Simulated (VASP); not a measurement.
# Cd (P6_3/mmc) in VASP: further runs

The runs below take Cd through single point, relaxation of cell and atoms, with LDA.

Everything below comes from runs of VASP 6.6.1. Logs are shortened: lines on timing, memory, paths and dates and some standing lists are left out, and cuts for length are marked.

### Step 1. The cell of the first run

It takes space group P6_3/mmc (No. 194, hexagonal). Conventional cell: a = 2.896 Å, b = 2.896 Å, c = 5.541 Å, α = 90.00°, β = 90.00°, γ = 120.00°. Within 3.8 Å of Cd (site symmetry -6m2) lie 12 Cd at 2.90 to 3.24 Å.

### Step 2. Single point, LDA

The input, INCAR:

```
SYSTEM = Cd
PREC = Accurate
ENCUT = 520
EDIFF = 1E-6
ISMEAR = 0
SIGMA = 0.1
LREAL = .False.
LASPH = .True.
NELM = 100
ALGO = Fast
ISIF = 2
LWAVE = .False.
LCHARG = .False.
NBANDS = 19
```

The input, KPOINTS:

```
regular mesh
0
Gamma
  18 18 8
  0 0 0
```

The input, POSCAR:

```
Cd
1.0
    2.8956231285      0.0000000000      0.0000000000
   -1.4478115643      2.5076831891      0.0000000000
    0.0000000000      0.0000000000      5.5406320938
Cd
2
Direct
    0.3333333333      0.6666666667      0.2500000000
    0.6666666667      0.3333333333      0.7500000000
```

Potentials or basis: VASP PAW LDA potentials, release 64 (Cd).

Started as:

```bash
$ cat potpaw_LDA.64/Cd/POTCAR > POTCAR
$ mpirun -np 1 vasp_std > vasp.out
```

OUTCAR:

```text
SYSTEM = Cd
   PREC = Accurate
   ENCUT = 520
   EDIFF = 1E-6
   ISMEAR = 0
   LREAL = .False.
   LASPH = .True.
   NELM = 100
   ISIF = 2

 ion  position               nearest neighbor table
   1  0.333  0.667  0.250-   2 3.24   2 3.24   2 3.24   2 3.24   2 3.24   2 3.24
   2  0.667  0.333  0.750-   1 3.24   1 3.24   1 3.24   1 3.24   1 3.24   1 3.24

  LATTYP: Found a hexagonal cell.
 ALAT       =     2.8956231285
 C/A-ratio  =     1.9134506971

  Lattice vectors:

 A1 = (   2.8956231285,   0.0000000000,   0.0000000000)
 A2 = (  -1.4478115643,   2.5076831891,   0.0000000000)
 A3 = (   0.0000000000,   0.0000000000,   5.5406320938)

Analysis of symmetry for initial positions (statically):
=====================================================================
 Subroutine PRICEL returns:
 Original cell was already a primitive cell.

 Routine SETGRP: Setting up the symmetry group for a
 hexagonal supercell.

 Subroutine GETGRP returns: Found 24 space group operations
 (whereof 12 operations were pure point group operations)
 out of a pool of 24 trial point group operations.

The static configuration has the point symmetry D_3d.
 The point group associated with its full space group is D_6h.

Analysis of symmetry for dynamics (positions and initial velocities):
=====================================================================
 Subroutine PRICEL returns:
 Original cell was already a primitive cell.

 Routine SETGRP: Setting up the symmetry group for a
 hexagonal supercell.

 Subroutine GETGRP returns: Found 24 space group operations
 (whereof 12 operations were pure point group operations)
 out of a pool of 24 trial point group operations.

The dynamic configuration has the point symmetry D_3d.
 The point group associated with its full space group is D_6h.

 Subroutine INISYM returns: Found 24 space group operations
 (whereof 12 operations are pure point group operations),
 and found     1 'primitive' translations

----------------------------------------------------------------------------------------

                                     Primitive cell

  volume of cell :      40.2322

  direct lattice vectors                    reciprocal lattice vectors
     2.895623129  0.000000000  0.000000000     0.345348809  0.199387228  0.000000000
    -1.447811564  2.507683189  0.000000000     0.000000000  0.398774456  0.000000000
     0.000000000  0.000000000  5.540632094     0.000000000  0.000000000  0.180484823

  length of vectors
[... 81 lines left out ...]
   NELM   =    100;   NELMIN=  2; NELMDL= -5     # of ELM steps
   EDIFF  = 0.1E-05   stopping-criterion for ELM
   LREAL  =      F    real-space projection
   EDIFFG = 0.1E-04   stopping-criterion for IOM
   NSW    =      0    number of steps for IOM
   IBRION =     -1    ionic relax: 0-MD 1-quasi-New 2-CG
   NFREE  =      0    steps in history (QN), initial steepest desc. (CG)
   ISIF   =      2    stress and relaxation
   ISYM   =      2    0-nonsym 1-usesym 2-fastsym
   POTIM  = 0.5000    time-step for ionic-motion
   TEBEG  =    0.0;   TEEND  =   0.0 temperature during run
   PSTRESS=    0.0 pullay stress
   NELECT =      24.0000    total number of electrons
   NUPDOWN=      -1.0000    fix difference up-down
   EMIN   =  10.00;   EMAX   =-10.00  energy-range for DOS
   EFERMI =   0.00;   METHOD = LEGACY
   ISMEAR =     0;   SIGMA  =   0.10  broadening in eV -4-tet -1-fermi 0-gaus
   EFERMI_NEDOS =   21; number of points for ismear=-14 and -15
   IALGO  =     68    algorithm
   IMIX   =      4    mixing-type and parameters
     AMIX     =   0.40;   BMIX     =  1.00
     AMIX_MAG =   1.60;   BMIX_MAG =  1.00
  volume/ion in A,a.u.               =      20.12       135.75
  Fermi-wavevector in a.u.,A,eV,Ry     =   1.378121  2.604270 25.840409  1.899217
  Thomas-Fermi vector in A             =   2.503211
   LORBIT       =      0    0 simple, 1 ext, 2 COOP (PROOUT), +10 PAW based schemes
   GGA     = CA    functional components
   LHFCALC =     F    Hartree Fock is set to
   AEXX    =    0.0000 exact exchange contribution
   IVDW    =     0    specifies the selected vdW correction
   LEPSILON=     F    determine dielectric tensor
   LRPA    =     F    only Hartree local field effects (RPA)
 non-spin polarized calculation
 RMM-DIIS sequential band-by-band and
 Gauss-broadening in eV      SIGMA  =   0.10
  energy-cutoff  :      520.00
  volume of cell :       40.23
 maximum number of plane-waves:      1112
 NGX is ok and might be reduce to    24

 number of electron      24.0000014 magnetization

 Free energy of the ion-electron system (eV)
  ---------------------------------------------------
  ext. energy  EPLUGINS =         0.00000000
  ---------------------------------------------------
  free energy    TOTEN  =        -3.04287027 eV

  energy without entropy =       -3.04100204  energy(sigma->0) =       -3.04193615

 E-fermi :   3.3401     XC(G=0): -11.7449

 val. band max:        3.3189067174   @ k =   0.2222   0.0556   0.1250
 cond. band min:       3.3607045923   @ k =   0.3333   0.2778   0.5000
 fundamental gap:      0.0417978750
 Fermi energy:         3.3400689910

 k-point     1 :       0.0000    0.0000    0.0000
  band No.  band energies     occupation
      1      -6.9486      2.00000
      2      -6.6860      2.00000
      3      -6.1558      2.00000
      4      -6.1558      2.00000
      5      -6.0991      2.00000
      6      -6.0991      2.00000
[... 505 lines left out ...]
      6      -5.7720      2.00000
[... 11 lines left out ...]
     18      14.8243      0.00000
     19      15.5540      0.00000

 [... further k-points ...]

------------------------ aborting loop because EDIFF is reached ----------------------------------------

  FORCE on cell =-STRESS in cart. coord.  units (eV):
  Direction    XX          YY          ZZ          XY          YZ          ZX
  --------------------------------------------------------------------------------------
  -------------------------------------------------------------------------------------
  Total        0.2279814      0.2279814      0.0909793     -0.0000000      0.0000000      0.0000000
  in kB        9.0789572      9.0789572      3.6230909     -0.0000000      0.0000000      0.0000000
  external PRESSURE =       7.2603351 kB  Pullay stress =       0.0000000 kB

 VOLUME and BASIS-vectors are now :
 -----------------------------------------------------------------------------
  energy-cutoff  :      520.00
  volume of cell :       40.23
      direct lattice vectors                 reciprocal lattice vectors
     2.895623129  0.000000000  0.000000000     0.345348809  0.199387228  0.000000000
    -1.447811564  2.507683189  0.000000000     0.000000000  0.398774456  0.000000000
     0.000000000  0.000000000  5.540632094     0.000000000  0.000000000  0.180484823

 POSITION                                       TOTAL-FORCE (eV/Angst)
 -----------------------------------------------------------------------------------
     -0.00000      1.67179      1.38516         0.000000      0.000000      0.000000
      1.44781      0.83589      4.15547        -0.000000      0.000000      0.000000
 -----------------------------------------------------------------------------------
    total drift:                               -0.000000      0.000000      0.000000

  FREE ENERGIE OF THE ION-ELECTRON SYSTEM (eV)
  ---------------------------------------------------
  free  energy   TOTEN  =        -3.0428702683 eV

  energy  without entropy=       -3.0410020381  energy(sigma->0) =       -3.04193615
```

Wall time 55 s (1 thread of Intel Xeon 6975P-C (Granite Rapids), shared host); peak memory 0.22 GiB.

What came out:

| Quantity | Value |
| --- | --- |
| Free energy | -3.0429 eV |
| Pressure | 0.7 GPa |
| Band gap on the k mesh | zero (bands 12 and 13 overlap by 4.86 eV) |

Stress tensor (GPa, compression positive):
```
0.91 0.00 0.00
0.00 0.91 0.00
0.00 0.00 0.36
```

Levels at points of the mesh, in eV from the Fermi level:
| k point | band 10 | band 11 | band 12 | band 13 | band 14 | band 15 |
| --- | --- | --- | --- | --- | --- | --- |
| (0.00, 0.00, 0.00) | -8.57 | -8.57 | -3.50 | -3.25 | 10.46 | 14.90 |
| (0.50, 0.00, 0.00) | -8.22 | -2.57 | -1.89 | 1.94 | 3.00 | 3.38 |
| (0.00, 0.00, 0.50) | -8.69 | -7.88 | -7.88 | 3.59 | 3.59 | 15.23 |
| (0.50, 0.00, 0.50) | -8.23 | -1.80 | -1.80 | 0.21 | 0.21 | 8.15 |

### Step 3. Relaxation of cell and atoms, LDA

This run uses another cell than the first one, of 22.94 Å³/atom.

The input, INCAR:

```
SYSTEM = Cd
PREC = Accurate
ENCUT = 600
EDIFF = 1E-6
ISMEAR = 0
SIGMA = 0.1
LREAL = .FALSE.
LASPH = .TRUE.
NELM = 100
ALGO = Fast
ISIF = 3
LWAVE = .FALSE.
LCHARG = .FALSE.
GGA = CA
IBRION = 2
NSW = 70
EDIFFG = -0.005
```

The input, KPOINTS:

```
Automatic mesh
0
G
  18 18 8
  0 0 0
```

The input, POSCAR:

```
Cd
1.0
    3.0148503055      0.0000000000      0.0000000000
   -1.5074251528      2.6109369532      0.0000000000
    0.0000000000      0.0000000000      5.8276386599
Cd
2
Direct
    0.3333333333      0.6666666667      0.2500000000
    0.6666666667      0.3333333333      0.7500000000
```

Potentials or basis: VASP PAW LDA potentials, release 64 (Cd).

Started as:

```bash
$ cat potpaw_LDA.64/Cd/POTCAR > POTCAR
$ mpirun -np 1 vasp_std > vasp.out
```

OUTCAR:

```text
SYSTEM = Cd
   PREC = Accurate
   ENCUT = 600
   EDIFF = 1E-6
   ISMEAR = 0
   LREAL = .FALSE.
   LASPH = .TRUE.
   NELM = 100
   ISIF = 3
   GGA = CA
   IBRION = 2
   NSW = 70
   EDIFFG = -0.005

 ion  position               nearest neighbor table
   1  0.333  0.667  0.250-   2 3.39   2 3.39   2 3.39   2 3.39   2 3.39   2 3.39
   2  0.667  0.333  0.750-   1 3.39   1 3.39   1 3.39   1 3.39   1 3.39   1 3.39

  LATTYP: Found a hexagonal cell.
 ALAT       =     3.0148503055
 C/A-ratio  =     1.9329777831

  Lattice vectors:

 A1 = (   3.0148503055,   0.0000000000,   0.0000000000)
 A2 = (  -1.5074251528,   2.6109369532,   0.0000000000)
 A3 = (   0.0000000000,   0.0000000000,   5.8276386599)

Analysis of symmetry for initial positions (statically):
=====================================================================
 Subroutine PRICEL returns:
[... 367 lines left out ...]
 E-fermi :   3.3057     XC(G=0): -11.7105

 val. band max:        3.3047189745   @ k =   0.2222   0.0556   0.1250
 cond. band min:       3.3382325131   @ k =   0.3333   0.3333   0.0000
 fundamental gap:      0.0335135386
 Fermi energy:         3.3056862853

 k-point     1 :       0.0000    0.0000    0.0000
  band No.  band energies     occupation
      1      -6.9570      2.00000
      2      -6.6846      2.00000
      3      -6.1836      2.00000
      4      -6.1836      2.00000
      5      -6.1262      2.00000
      6      -6.1262      2.00000
[... 433 lines left out ...]
      3      -6.6136      2.00000
      4      -6.1005      2.00000
      5      -5.9167      2.00000
      6      -5.8117      2.00000
[... 8 lines left out ...]
     15       7.8735      0.00000
     16       9.5423      0.00000

 [... further k-points ...]

------------------------ aborting loop because EDIFF is reached ----------------------------------------

  FORCE on cell =-STRESS in cart. coord.  units (eV):
  Direction    XX          YY          ZZ          XY          YZ          ZX
  --------------------------------------------------------------------------------------
  -------------------------------------------------------------------------------------
  Total       -0.0031913     -0.0031913     -0.0017030      0.0000000      0.0000000      0.0000000
  in kB       -0.1262500     -0.1262500     -0.0673709      0.0000000      0.0000000      0.0000000
  external PRESSURE =      -0.1066237 kB  Pullay stress =       0.0000000 kB
[... 17 lines left out ...]
  FREE ENERGIE OF THE ION-ELECTRON SYSTEM (eV)
  ---------------------------------------------------
  free  energy   TOTEN  =        -3.0467166046 eV

  energy  without entropy=       -3.0445844572  energy(sigma->0) =       -3.04565053

 reached required accuracy - stopping structural energy minimisation
```

CONTCAR:

```text
Cd
   1.00000000000000
     2.9076136224371063    0.0000000000021282   -0.0000000000000000
    -1.4538068112649316    2.5180672614456405    0.0000000000000000
     0.0000000000000000   -0.0000000000000000    5.5315239216499812
  Cd
     2
Direct
     0.3333333332999970    0.6666666667000030    0.2500000000000000
     0.6666666667000030    0.3333333332999970    0.7500000000000000

  0.00000000E+00  0.00000000E+00  0.00000000E+00
  0.00000000E+00  0.00000000E+00  0.00000000E+00
```

Run time: 5.2 min. Hardware: 1 thread of Intel Xeon 6975P-C (Granite Rapids), shared host; peak memory 0.26 GiB.

What came out:

```
Free energy                           : -3.0467 eV
Relaxed volume                        : 20.25 Å³/atom
Relaxed cell                          : a = 2.908 Å, b = 2.908 Å, c = 5.532 Å, α = 90.00°, β = 90.00°, γ = 120.00°
Space group after relaxing (to 0.1 Å) : P6_3/mmc (No. 194)
Energy gained by relaxing             : 58.6 meV/atom
Ionic steps                           : 11
Pressure after relaxing               : 0.0 GPa
Band gap on the k mesh                : zero (bands 12 and 13 overlap by 4.76 eV)
```

The path:
```csv
step,energy change (eV),largest force (eV/Å),pressure (GPa),volume (Å³)
1,0.0000,0.0000,-6.16,45.87
2,-0.1096,0.0000,1.35,40.26
3,-0.1129,0.0000,-0.18,40.97
4,-0.1129,0.0000,0.05,40.88
5,-0.1157,0.0000,0.11,40.68
6,-0.1169,0.0000,0.12,40.49
7,-0.1165,0.0000,0.45,40.12
8,-0.1170,0.0000,0.26,40.32
9,-0.1171,0.0000,0.21,40.36
10,-0.1171,0.0000,-0.06,40.56
11,-0.1172,0.0000,-0.01,40.50
```

Final structure:
```
Cd
1.0
     2.90761    0.00000    0.00000
    -1.45381    2.51807    0.00000
     0.00000    0.00000    5.53152
Cd
2
Cartesian
  0.0000 1.6787 1.3829
  1.4538 0.8394 4.1486
```

LDA usually gives volumes a few per cent too small. Zero-point motion and thermal expansion aren't in these numbers.

The gap in the log of VASP goes by the Fermi energy; the results here count the filled bands.